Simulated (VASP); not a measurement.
Wanted: the native input for a VASP 6.6.1 run.

| Quantity | Value |
| --- | --- |
| Task | single point |
| Functional | PBE |
| Potentials or basis | VASP PAW PBE potentials, release 64 (Pt) |
| Cutoff | 520 eV |
| k mesh | 13 × 13 × 1 |
| Occupations | fermi-dirac, width 0.08 eV |
| Spin | no spin polarisation |
| Dipole correction | yes |
| k mesh for the DOS | 20 × 20 × 1 |
| Occupations for the DOS | tetrahedron |
| Further INCAR settings | ALGO = Normal; EDIFF = 1e-07; NBANDS = 22 |

The system is Pt, a slab with vacuum.

```
CELL_PARAMETERS angstrom
2.80800 0.00000 0.00000
-1.40400 2.43180 0.00000
0.00000 0.00000 20.58540
ATOMIC_POSITIONS crystal
Pt 0.16667 0.33333 0.38862
Pt 0.50000 0.00000 0.50000
Pt 0.83333 0.66667 0.61138
```

One way to write it, as run:

POSCAR

```
Pt
1.0
    2.8080030018      0.0000000000      0.0000000000
   -1.4040015009      2.4318019335      0.0000000000
    0.0000000000      0.0000000000     20.5854000000
Pt
3
Direct
    0.1666666665      0.3333333335      0.3886237407
    0.5000000005      0.9999999995      0.4999999997
    0.8333333335      0.6666666665      0.6113762593
```

INCAR.step1

```
SYSTEM = Pt
PREC = Accurate
ENCUT = 520
EDIFF = 1E-7
ISMEAR = -1
SIGMA = 0.08
LREAL = .FALSE.
LASPH = .TRUE.
NELM = 100
ALGO = Normal
ISIF = 2
LWAVE = .FALSE.
LCHARG = .TRUE.
LMAXMIX = 4
LDIPOL = .TRUE.
IDIPOL = 3
DIPOL = 0.5 0.5 0.500
GGA = PE
NBANDS = 22
```

KPOINTS.step1

```
regular mesh
0
G
  13 13 1
  0 0 0
```

INCAR.step2

```
SYSTEM = Pt
PREC = Accurate
ENCUT = 520
EDIFF = 1E-7
ISMEAR = -5
SIGMA = 0.08
LREAL = .FALSE.
LASPH = .TRUE.
NELM = 100
ALGO = Normal
ISIF = 2
LWAVE = .FALSE.
LCHARG = .FALSE.
LMAXMIX = 4
LDIPOL = .TRUE.
IDIPOL = 3
DIPOL = 0.5 0.5 0.500
GGA = PE
LORBIT = 11
NBANDS = 22
NEDOS = 2001
ICHARG = 11
```

KPOINTS.step2

```
regular mesh
0
G
  20 20 1
  0 0 0
```

Potentials or basis: VASP PAW PBE potentials, release 64 (Pt).

The run is started by

```console
$ cat potpaw_PBE.64/Pt/POTCAR > POTCAR
$ cp INCAR.step1 INCAR
$ cp KPOINTS.step1 KPOINTS
$ mpirun -np 1 vasp_std > vasp.out
$ cp INCAR.step2 INCAR
$ cp KPOINTS.step2 KPOINTS
$ mpirun -np 1 vasp_std > vasp.out
```

It gave:

- Valence electrons inside the program's atomic spheres: Pt 9.07, 9.13 (each value once)

Run time: 86 s on 1 thread of Intel(R) Xeon(R) 6975P-C (Granite Rapids), with other jobs on the host, peak memory 0.32 GiB.
